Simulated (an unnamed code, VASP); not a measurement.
## InSb in VASP and in the unnamed code

File POSCAR:

```
InSb
1.0
    0.0081987825      3.2795130186      3.2795130186
    3.2795130186      0.0081987825      3.2795130186
    3.2877118012      3.2877118012      0.0000000001
In Sb
1 1
Direct
    0.0004462750      0.0004462750     -0.0004462750
    0.2495537250      0.2495537250      0.2504462750
```

INCAR.step1

```
SYSTEM = InSb
PREC = Accurate
ENCUT = 520
EDIFF = 1E-5
ISMEAR = -1
SIGMA = 0.02
LREAL = .FALSE.
LASPH = .TRUE.
NELM = 100
ALGO = Normal
ISIF = 2
LWAVE = .TRUE.
LCHARG = .FALSE.
NBANDS = 16
GGA = PE
```

INCAR.step2

```
SYSTEM = InSb
PREC = Accurate
ENCUT = 520
EDIFF = 1E-7
ISMEAR = -1
SIGMA = 0.02
LREAL = .FALSE.
LASPH = .TRUE.
NELM = 100
ALGO = Normal
ISIF = 2
LWAVE = .FALSE.
LCHARG = .FALSE.
GGA = PE
LHFCALC = .TRUE.
HFSCREEN = 0.2079
PRECFOCK = Normal
NBANDS = 16
ISTART = 1
```

KPOINTS

```
regular mesh
0
G
  4 4 4
  0 0 0
```

Input for the unnamed code:

```yaml
crystal:
  lattice:
    - [0.0081987825, 3.2795130186, 3.2795130186]
    - [3.2795130186, 0.0081987825, 3.2795130186]
    - [3.2877118012, 3.2877118012, 1.0e-10]
  atoms:
    - { symbol: In, position: [0.000446275, 0.000446275, -0.000446275] }
    - { symbol: Sb, position: [0.249553725, 0.249553725, 0.250446275] }
kpoints:
  mp_grid: { grid: [4, 4, 4] }
  band_path:
    path:
      - [0.0, 0.0, 0.0]
      - [-0.5, -0.5, 0.0]
      - [-0.375, -0.375, 0.25]
      - [-0.375, 0.0, 0.375]
      - [0.0, 0.0, 0.5]
      - [-0.5, -0.25, 0.25]
      - [-0.005697, -0.005697, -0.011393]
      - [-0.00651, -0.00651, -0.003255]
    npoints: 1
hamiltonian:
  xc: hse06
scf:
  occupations: { method: fermi_dirac, width: 0.02 }
  n_extra_bands: 4
output:
  forces: true
  stress: true
  eigenvalues: true
  write_density: true
  write_potential: true
  elf: true
  volumetric_format: npy
```

Change from the starting cell: shear_xy strain +0.5%.

Alike in both runs: task single point; functional HSE06; k mesh 4 × 4 × 4; occupations fermi-dirac, width 0.02 eV; no spin polarisation.

```csv
,VASP,unnamed code
version,VASP 6.6.1,unnamed code
potentials or method,"VASP PAW PBE potentials, release 64 (In_d, Sb)","plane waves, PAW"
plane-wave cutoff (eV),520,420
valence electrons in the cell,18,28
```

|  | VASP | unnamed code | unnamed code less VASP |
| --- | --- | --- | --- |
| pressure (GPa) | -0.6 | -0.1 | +0.44 |
| traceless stress, the component that is largest in VASP (GPa) | -0.13 | -0.13 | +0.003 |
| rms of the force components (eV/Å) | 0.005 | 0.004 | -0.0004 |

Atom by atom the forces differ by 0.000 eV/Å (rms over components). With one functional, cell and mesh, what is left measures potentials, basis and numerics. VASP's potentials hold 18 valence electrons a cell and the unnamed code's 28, so a difference there can come from the potentials and not from the codes. The unnamed code's warnings: stress exchange threshold loose, stress scf threshold loose.

Spin-orbit coupling is off throughout.

Cost of the runs:

- unnamed code: 94 s of wall time on 2 threads of an Arm Neoverse N1, started by `dft run input.yaml --threads 2 --pin off --max-ram 2211MiB --backend cpu --events-out ev --progress --plain --runs-dir out`.

Each time is that of a single run on a host shared with other jobs, which can slow it. A time includes anything else that the run computed. The unnamed code was a development build. These times show the scale of the cost.
